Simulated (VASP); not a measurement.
# Pd (Pm-3m) in VASP: single point with LDA

Aim: the single point of Pd with LDA.

Program: VASP 6.6.1. These are calculated values, not measurements. Logs are shortened: lines on timing, memory, paths and dates and some standing lists are left out, and cuts for length are marked.

## 1. The cell of the first run

It takes space group Pm-3m (No. 221, cubic). Conventional cell: a = 2.538 Å, b = 2.538 Å, c = 2.538 Å, α = 90.00°, β = 90.00°, γ = 90.00°. Pd (site symmetry m-3m) has 6 Pd at 2.54 Å within 3.3 Å.

This isn't the form of Pd at room conditions, which is fcc.

## 2. Single point, LDA, non-collinear spin, typed start, spin-orbit coupling

INCAR

```
SYSTEM = Pd
ALGO = Normal
EDIFF = 1E-6
ENCUT = 500
GGA = CA
GGA_COMPAT = .False.
ISIF = 2
ISMEAR = -1
LASPH = .True.
LCHARG = .False.
LMAXMIX = 4
LORBIT = 11
LORBMOM = .True.
LREAL = .False.
LSORBIT = .True.
LWAVE = .False.
MAGMOM = 0 0 0.5 0 0 -0.5
NBANDS = 32
NELM = 200
PREC = Accurate
SIGMA = 0.05
```

KPOINTS

```
k-points
0
Gamma
  11 11 11
  0 0 0
```

POSCAR

```
Pd
1.0
    0.0000000000      2.5375454346      2.5375454346
    2.5375454346      0.0000000000      2.5375454346
    2.5375454346      2.5375454346      0.0000000000
Pd
2
Direct
    0.0000000000      0.0000000000      0.0000000000
    0.5000000000      0.5000000000      0.5000000000
```

Potentials or basis: VASP PAW LDA potentials, release 64 (Pd).

Started as:

```
$ cat potpaw_LDA.64/Pd/POTCAR > POTCAR
$ mpirun -np 1 vasp_ncl > vasp.out
```

OUTCAR:

```text
SYSTEM = Pd
   EDIFF = 1E-6
   ENCUT = 500
   GGA = CA
   ISIF = 2
   ISMEAR = -1
   LASPH = .True.
   LORBIT = 11
   LREAL = .False.
   LSORBIT = .True.
   NELM = 200
   PREC = Accurate

 ion  position               nearest neighbor table
   1  0.000  0.000  0.000-   2 2.54   2 2.54   2 2.54   2 2.54   2 2.54   2 2.54
   2  0.500  0.500  0.500-   1 2.54   1 2.54   1 2.54   1 2.54   1 2.54   1 2.54

  LATTYP: Found a face centered cubic cell.
 ALAT       =     5.0750908692

  Lattice vectors:

 A1 = (   0.0000000000,   2.5375454346,   2.5375454346)
 A2 = (   2.5375454346,   0.0000000000,   2.5375454346)
 A3 = (   2.5375454346,   2.5375454346,   0.0000000000)

Analysis of symmetry for initial positions (statically):
=====================================================================
 Subroutine PRICEL returns following result:

  LATTYP: Found a simple cubic cell.
 ALAT       =     2.5375454346

  Lattice vectors:

 A1 = (  -2.5375454346,   0.0000000000,   0.0000000000)
 A2 = (   0.0000000000,   0.0000000000,   2.5375454346)
 A3 = (   0.0000000000,   2.5375454346,   0.0000000000)

   2 primitive cells build up your supercell.

 Routine SETGRP: Setting up the symmetry group for a
 face centered cubic supercell.

 Subroutine GETGRP returns: Found 48 space group operations
 (whereof 48 operations were pure point group operations)
 out of a pool of 48 trial point group operations.

The static configuration has the point symmetry O_h .

Analysis of symmetry for dynamics (positions and initial velocities):
=====================================================================
 Subroutine PRICEL returns following result:

  LATTYP: Found a simple cubic cell.
 ALAT       =     2.5375454346

  Lattice vectors:

 A1 = (  -2.5375454346,   0.0000000000,   0.0000000000)
 A2 = (   0.0000000000,   0.0000000000,   2.5375454346)
 A3 = (   0.0000000000,   2.5375454346,   0.0000000000)

   2 primitive cells build up your supercell.

 Routine SETGRP: Setting up the symmetry group for a
 face centered cubic supercell.

 Subroutine GETGRP returns: Found 48 space group operations
 (whereof 48 operations were pure point group operations)
 out of a pool of 48 trial point group operations.

The dynamic configuration has the point symmetry O_h .

Analysis of structural, dynamic, and magnetic symmetry:
=====================================================================
 Subroutine PRICEL returns:
 Original cell was already a primitive cell.

 Routine SETGRP: Setting up the symmetry group for a
 face centered cubic supercell.

 Subroutine GETGRP returns: Found 16 space group operations
 (whereof  8 operations were pure point group operations)
 out of a pool of 48 trial point group operations.

The overall configuration has the point symmetry C_4h.
 The point group associated with its full space group is D_4h.

 Subroutine INISYM returns: Found 16 space group operations
 (whereof  8 operations are pure point group operations),
 and found     1 'primitive' translations

----------------------------------------------------------------------------------------

                                     Primitive cell

  volume of cell :      32.6792

  direct lattice vectors                    reciprocal lattice vectors
     0.000000000  2.537545435  2.537545435    -0.197040807  0.197040807  0.197040807
     2.537545435  0.000000000  2.537545435     0.197040807 -0.197040807  0.197040807
     2.537545435  2.537545435  0.000000000     0.197040807  0.197040807 -0.197040807

  length of vectors
     3.588631169  3.588631169  3.588631169     0.341284689  0.341284689  0.341284689

  position of ions in fractional coordinates (direct lattice)
     0.000000000  0.000000000  0.000000000
     0.500000000  0.500000000  0.500000000

  ion indices of the primitive-cell ions
   primitive index   ion index
                 1           1
                 2           2

----------------------------------------------------------------------------------------

 KPOINTS: k-points

Automatic generation of k-mesh.
 Grid dimensions read from file:
 generate k-points for:   11   11   11

 Generating k-lattice:

  Cartesian coordinates                     Fractional coordinates (reciprocal lattice)
    -0.017912801  0.017912801  0.017912801     0.090909091  0.000000000  0.000000000
[... 53 lines left out ...]
   ISPIN  =      1    spin polarized calculation?
   LNONCOLLINEAR =      T non collinear calculations
   LSORBIT =      T    spin-orbit coupling
   LASPH  =      T    aspherical Exc in radial PAW
   ENCUT  =  500.0 eV  36.75 Ry    6.06 a.u.   6.54  6.54  6.54*2*pi/ulx,y,z
   NELM   =    200;   NELMIN=  2; NELMDL= -5     # of ELM steps
   EDIFF  = 0.1E-05   stopping-criterion for ELM
   LREAL  =      F    real-space projection
[... 7 lines left out ...]
   TEBEG  =    0.0;   TEEND  =   0.0 temperature during run
   PSTRESS=    0.0 pullay stress
   NELECT =      20.0000    total number of electrons
   NUPDOWN=      -1.0000    fix difference up-down
   EMIN   =  10.00;   EMAX   =-10.00  energy-range for DOS
   EFERMI =   0.00;   METHOD = LEGACY
   ISMEAR =    -1;   SIGMA  =   0.05  broadening in eV -4-tet -1-fermi 0-gaus
   EFERMI_NEDOS =   21; number of points for ismear=-14 and -15
   IALGO  =     38    algorithm
   IMIX   =      4    mixing-type and parameters
     AMIX     =   0.40;   BMIX     =  1.00
     AMIX_MAG =   1.60;   BMIX_MAG =  1.00
  volume/ion in A,a.u.               =      16.34       110.27
  Fermi-wavevector in a.u.,A,eV,Ry     =   1.389935  2.626595 26.285339  1.931918
  Thomas-Fermi vector in A             =   2.513918
   LORBIT       =     11    0 simple, 1 ext, 2 COOP (PROOUT), +10 PAW based schemes
   GGA     = CA    functional components
   LHFCALC =     F    Hartree Fock is set to
   AEXX    =    0.0000 exact exchange contribution
   IVDW    =     0    specifies the selected vdW correction
   LEPSILON=     F    determine dielectric tensor
   LRPA    =     F    only Hartree local field effects (RPA)
  energy-cutoff  :      500.00
  volume of cell :       32.68
 maximum number of plane-waves:      1738
 NGX is ok and might be reduce to    28

 number of electron      20.0000000 magnetization       0.0000000      0.0000000      0.0000000

 number of electron      20.0000002 magnetization      -0.0000000     -0.0000000     -0.0000000

 number of electron      20.0000002 magnetization       0.0000000      0.0000000     -0.0000000

 number of electron      20.0000002 magnetization      -0.0000000     -0.0000000      0.0000000

 Free energy of the ion-electron system (eV)
  ---------------------------------------------------
  ext. energy  EPLUGINS =         0.00000000
  ---------------------------------------------------
  free energy    TOTEN  =       -11.87217170 eV

  energy without entropy =      -11.85165520  energy(sigma->0) =      -11.86191345

 E-fermi :   8.2364     XC(G=0): -12.7731

 val. band max:        8.2327364748   @ k =   0.0909   0.3636   0.2727
 cond. band min:       8.2407564604   @ k =   0.3636   0.1818  -0.4545
 fundamental gap:      0.0080199856
 Fermi energy:         8.2364113962

 k-point     1 :       0.0000    0.0000    0.0000
  band No.  band energies     occupation
      1       1.6064      1.00000
      2       1.6064      1.00000
      3       3.0640      1.00000
      4       3.0640      1.00000
      5       3.0640      1.00000
      6       3.0640      1.00000
[... 829 lines left out ...]
     31      22.7954      0.00000
     32      22.7954      0.00000

 [... further k-points ...]

------------------------ aborting loop because EDIFF is reached ----------------------------------------

  FORCE on cell =-STRESS in cart. coord.  units (eV):
  Direction    XX          YY          ZZ          XY          YZ          ZX
  --------------------------------------------------------------------------------------
  -------------------------------------------------------------------------------------
  Total        0.0233223      0.0233223      0.0233252      0.0000000     -0.0000000      0.0000000
  in kB        1.1434311      1.1434311      1.1435768      0.0000000     -0.0000000      0.0000000
  external PRESSURE =       1.1434797 kB  Pullay stress =       0.0000000 kB

 VOLUME and BASIS-vectors are now :
 -----------------------------------------------------------------------------
  energy-cutoff  :      500.00
  volume of cell :       32.68
      direct lattice vectors                 reciprocal lattice vectors
     0.000000000  2.537545435  2.537545435    -0.197040807  0.197040807  0.197040807
     2.537545435  0.000000000  2.537545435     0.197040807 -0.197040807  0.197040807
     2.537545435  2.537545435  0.000000000     0.197040807  0.197040807 -0.197040807

 POSITION                                       TOTAL-FORCE (eV/Angst)
 -----------------------------------------------------------------------------------
      0.00000      0.00000      0.00000         0.000000     -0.000000     -0.000000
      2.53755      2.53755      2.53755        -0.000000      0.000000      0.000000
 -----------------------------------------------------------------------------------
    total drift:                                0.000000      0.000000      0.000000

  FREE ENERGIE OF THE ION-ELECTRON SYSTEM (eV)
  ---------------------------------------------------
  free  energy   TOTEN  =       -11.8721716982 eV

  energy  without entropy=      -11.8516552008  energy(sigma->0) =      -11.86191345

 orbital moment (x)

 # of ion     p       d       tot
 ----------------------------------------
  1        -0.000   0.000   0.000
  2        -0.000   0.000   0.000
 ----------------------------------------
           -0.000   0.000   0.000

 orbital moment (y)

 # of ion     p       d       tot
 ----------------------------------------
  1         0.000  -0.000  -0.000
  2         0.000   0.000   0.000
 ----------------------------------------
            0.000  -0.000  -0.000

 orbital moment (z)

 # of ion     p       d       tot
 ----------------------------------------
  1        -0.000   0.000   0.000
  2         0.000  -0.000  -0.000
 ----------------------------------------
            0.000   0.000   0.000

 Spin-Orbit-Coupling matrix elements

 Ion:    1  E_soc:     -0.0813069
 l=   1
     0.0000000    -0.0024721    -0.0024721
    -0.0024721     0.0000000    -0.0024721
    -0.0024721    -0.0024721     0.0000000
 l=   2
     0.0000000    -0.0033682     0.0000000    -0.0033682    -0.0077108
    -0.0033682     0.0000000    -0.0057831    -0.0033682    -0.0019277
     0.0000000    -0.0057831     0.0000000    -0.0057831     0.0000000
    -0.0033682    -0.0033682    -0.0057831     0.0000000    -0.0019277
    -0.0077108    -0.0019277     0.0000000    -0.0019277     0.0000000
 l=   3
     0.0000000     0.0000000     0.0000000     0.0000000     0.0000000     0.0000000     0.0000000
     0.0000000     0.0000000     0.0000000     0.0000000     0.0000000     0.0000000     0.0000000
     0.0000000     0.0000000     0.0000000     0.0000000     0.0000000     0.0000000     0.0000000
     0.0000000     0.0000000     0.0000000     0.0000000     0.0000000     0.0000000     0.0000000
     0.0000000     0.0000000     0.0000000     0.0000000     0.0000000     0.0000000     0.0000000
     0.0000000     0.0000000     0.0000000     0.0000000     0.0000000     0.0000000     0.0000000
     0.0000000     0.0000000     0.0000000     0.0000000     0.0000000     0.0000000     0.0000000

 Ion:    2  E_soc:     -0.0813069
 l=   1
     0.0000000    -0.0024721    -0.0024721
    -0.0024721     0.0000000    -0.0024721
    -0.0024721    -0.0024721     0.0000000
 l=   2
     0.0000000    -0.0033682     0.0000000    -0.0033682    -0.0077108
    -0.0033682     0.0000000    -0.0057831    -0.0033682    -0.0019277
     0.0000000    -0.0057831     0.0000000    -0.0057831     0.0000000
    -0.0033682    -0.0033682    -0.0057831     0.0000000    -0.0019277
    -0.0077108    -0.0019277     0.0000000    -0.0019277     0.0000000
 l=   3
     0.0000000     0.0000000     0.0000000     0.0000000     0.0000000     0.0000000     0.0000000
     0.0000000     0.0000000     0.0000000     0.0000000     0.0000000     0.0000000     0.0000000
     0.0000000     0.0000000     0.0000000     0.0000000     0.0000000     0.0000000     0.0000000
     0.0000000     0.0000000     0.0000000     0.0000000     0.0000000     0.0000000     0.0000000
     0.0000000     0.0000000     0.0000000     0.0000000     0.0000000     0.0000000     0.0000000
     0.0000000     0.0000000     0.0000000     0.0000000     0.0000000     0.0000000     0.0000000
     0.0000000     0.0000000     0.0000000     0.0000000     0.0000000     0.0000000     0.0000000

 total charge

# of ion       s       p       d       tot
------------------------------------------
    1        0.536   0.414   8.539   9.489
    2        0.536   0.414   8.539   9.489
--------------------------------------------------
tot          1.071   0.828  17.078  18.977

 magnetization (x)

# of ion       s       p       d       tot
------------------------------------------
    1        0.000   0.000   0.000   0.000
    2        0.000   0.000   0.000   0.000
--------------------------------------------------
tot          0.000   0.000   0.000   0.000

 magnetization (y)

# of ion       s       p       d       tot
------------------------------------------
    1        0.000   0.000   0.000   0.000
    2        0.000   0.000   0.000   0.000
--------------------------------------------------
tot          0.000   0.000   0.000   0.000

 magnetization (z)

# of ion       s       p       d       tot
------------------------------------------
    1        0.000   0.000   0.000   0.000
    2       -0.000  -0.000  -0.000  -0.000
--------------------------------------------------
tot          0.000   0.000  -0.000  -0.000
```

Wall time 8 min (1 thread of Oxide Virtual Turin-like, shared host); peak memory 0.29 GiB.

Results:

```yaml
Free_energy: -11.8722 eV
Pressure: 0.1 GPa
Net_moment: 0.00 μB per cell
Valence_electrons_inside_the_program's_atomic_spheres: Pd 9.49
```

Moments on the atoms (μB; x, y, z):
```
Pd  0.00 0.00 0.00
Pd  0.00 0.00 0.00
```
